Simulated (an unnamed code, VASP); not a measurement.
## Two plane-wave programs on TeMo18S35

```xyz
54
Lattice="9.5070 0.0000 0.0000 -4.7535 8.2333 0.0000 0.0000 0.0000 12.3240" Properties=species:S:1:pos:R:3 pbc="T T T"
Mo    0.0000    1.8296    3.0607
Mo   -1.5881    4.5761    3.0549
Mo   -3.1690    7.3144    3.0549
Mo    3.1726    1.8317    3.0549
Mo    1.5881    4.5761    3.0549
Mo    0.0000    7.3185    3.0593
Mo    6.3344    1.8317    3.0549
Mo    4.7535    4.5741    3.0603
Mo    3.1690    7.3144    3.0549
Mo    1.6186    0.8951    9.2766
Mo    0.0000    3.6986    9.2766
Mo   -1.5847    6.4036    9.2945
Mo    4.7535    0.9150    9.2945
Mo    3.1718    3.6609    9.2798
Mo    1.5847    6.4036    9.2945
Mo    7.8884    0.8951    9.2766
Mo    6.3352    3.6609    9.2798
Mo    4.7535    6.4004    9.2798
Te    0.0000    1.8296    7.3351
S    -1.5966    4.5957    7.7197
S    -3.1563    7.2972    7.7197
S     3.1938    1.8293    7.7197
S     1.5966    4.5957    7.7197
S     0.0000    7.3185    7.7322
S     6.3132    1.8293    7.7197
S     4.7535    4.5741    7.7172
S     3.1563    7.2972    7.7197
S     1.5832    0.9155    1.4966
S     0.0000    3.6578    1.4966
S    -1.5836    6.4042    1.4948
S     4.7535    0.9138    1.4948
S     3.1712    3.6605    1.4954
S     1.5836    6.4042    1.4948
S     7.9238    0.9155    1.4966
S     6.3358    3.6605    1.4954
S     4.7535    6.4011    1.4954
S     0.0000    1.8296   10.7807
S    -1.5907    4.5719   10.8483
S    -3.1740    7.3142   10.8483
S     3.1702    1.8361   10.8483
S     1.5907    4.5719   10.8483
S     0.0000    7.3185   10.8556
S     6.3368    1.8361   10.8483
S     4.7535    4.5741   10.8415
S     3.1740    7.3142   10.8483
S     1.5961    0.9081    4.6095
S     0.0000    3.6727    4.6095
S    -1.5854    6.4032    4.6205
S     4.7535    0.9158    4.6205
S     3.1704    3.6600    4.6217
S     1.5854    6.4032    4.6205
S     7.9109    0.9081    4.6095
S     6.3366    3.6600    4.6217
S     4.7535    6.4021    4.6217
```

Alike in both runs: functional PBE; k mesh 3 × 3 × 2; occupations fermi-dirac, width 0.01 eV; no spin polarisation.

The unnamed code relaxed the structure, and its values are those at the end. VASP's run is a single point on that final structure, the one shown.

|  | VASP | unnamed code |
| --- | --- | --- |
| version | VASP 6.6.1 | unnamed code |
| potentials or method | VASP PAW PBE potentials, release 64 (Mo_sv, Te, S) | plane-wave PAW, scalar-relativistic |
| plane-wave cutoff (eV) | 520 | 420 |
| valence electrons in the cell | 468 | 478 |

```tsv
	VASP	unnamed code	unnamed code less VASP
gap on the k mesh at the Fermi level (eV)	0.90	0.88	-0.015
pressure (GPa)	2.9	3.0	+0.14
rms of the force components (eV/Å)	0.006	0.003	-0.0031
```

VASP's potentials hold 468 valence electrons a cell and the unnamed code's 478, so a difference there can come from the potentials and not from the codes. The unnamed code's warnings: stress scf threshold loose.

Neither program's run includes spin-orbit coupling.

Time and hardware:

|  | unnamed code | VASP |
| --- | --- | --- |
| wall time | 6.1 min | not given |
| run on | 4 threads | 1 MPI rank |
| processor | Arm Neoverse V2 | AMD EPYC 7R13 (Zen 3) |
| GPUs | none | 1 NVIDIA H100 GPU |
| launch command | `dft run input.yaml --threads 4 --pin off --max-ram 8192MiB --backend cpu --events-out ev --progress --plain --runs-dir out` | `mpirun -np 1 vasp_std > vasp.out` |

Each run was timed once on a shared host, so it is rough. The unnamed code's time covers its whole relaxation, of 6 steps. The unnamed code was a development build. These times show the scale of the cost.
